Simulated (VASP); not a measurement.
Crystal: ThS.

```xyz
2
Lattice="0.0000 2.8410 2.8410 2.8410 0.0000 2.8410 2.8410 2.8410 0.0000" Properties=species:S:1:pos:R:3 pbc="T T T"
Th    0.0000    0.0000    0.0000
S     2.8710    2.8110    2.8710
```

```yaml
Program: VASP 6.6.1
Task: relaxation of the atoms
Functional: PBEsol
Potentials_or_basis: VASP PAW PBE potentials, release 64 (Th, S)
Cutoff: 450 eV
k_mesh: 6 × 6 × 6
Occupations: methfessel-paxton, width 0.1 eV
Spin: no spin polarisation
```

At the start: pressure -1.3 GPa; volume 22.93 Å³/atom.

**Question.** How do energy, volume and symmetry change on relaxing?

**Answer.** Over 3 steps the energy falls by 5.4 meV/atom at a fixed cell; space group R3m (No. 160, to 0.1 Å) before, Fm-3m (No. 225, to 0.1 Å).

Step by step:
```csv
step,energy change (eV),largest force on free atoms (eV/Å),pressure (GPa)
1,0.0000,0.4166,-1.33
2,-0.0068,0.2559,-1.42
3,-0.0108,0.0011,-1.47
```

Final structure:
```xyz
2
Lattice="0.0000 2.8410 2.8410 2.8410 0.0000 2.8410 2.8410 2.8410 0.0000" Properties=species:S:1:pos:R:3 pbc="T T T"
Th    0.0000    0.0000    0.0000
S     2.8409    2.8411    2.8409
```

Caveat: the PAW data sets were made with another functional, which shifts forces and pressure a little.

Run time: the PBEsol relaxation behind this (2 atoms in its input) took 33 s (wall time) on one MPI rank of AMD EPYC 7R13 (Zen 3). Command: `mpirun -np 1 vasp_std > vasp.out`. The host was shared with other jobs, which can slow a run.
